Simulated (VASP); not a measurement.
Runs of VASP 6.6.1 on BAs. The structure is that of space group P6_3/mmc (No. 194), or close to it. The cells are those of the table. 

```csv
task,cell,k mesh,cutoff (eV),smearing,gap on the mesh (eV),pressure (GPa),relaxed volume (Å³/atom)
relaxation of cell and atoms,"relaxed from a = 2.959, b = 2.959, c = 8.134 Å, angles 90.0, 90.0, 120.0°, 4 atoms",6 × 6 × 4,600,gaussian 0.1 eV,0.94,0.3,20.44
single point,"a = 3.366, b = 3.366, c = 8.689 Å, angles 90.0, 90.0, 120.0°, 4 atoms",12 × 12 × 4,520,gaussian 0.02 eV,0.95,(a),-
single point,"a = 3.366, b = 3.366, c = 8.473 Å, angles 90.0, 90.0, 120.0°, 4 atoms",6 × 6 × 4,520,gaussian 0.1 eV,0.95,0.3,-
relaxation of cell and atoms,"relaxed from a = 3.366, b = 3.366, c = 8.473 Å, angles 90.0, 90.0, 120.0°, 4 atoms",12 × 12 × 4,600,gaussian 0.02 eV,0.95,0.1,21.26
```

Alike in all rows: level r2SCAN; potentials or basis VASP PAW PBE potentials, release 64 (B, As); no spin polarisation.

Task: Estimate the missing entries.

Result: (a) 0.2.

Caveats: the PAW data sets were made with another functional, which shifts forces and pressure a little; the volume moved by over 15 % at a fixed basis, so the end points are rough (at least some runs).

A k mesh can miss the band edges, and the runs leave out spin-orbit coupling on As.

Wall times with 4 atoms in the input: r2SCAN single point (2 runs), 4 to 9.9 min each; r2SCAN cell relaxation (2 runs), 18 to 34 min each. They ran on one MPI rank of Intel Xeon Platinum 8175M (Skylake/Cascade Lake). Launch command: `mpirun -np 1 vasp_std > vasp.out`. The times give a sense of scale, and aren't a controlled comparison. The hosts were shared with other jobs.
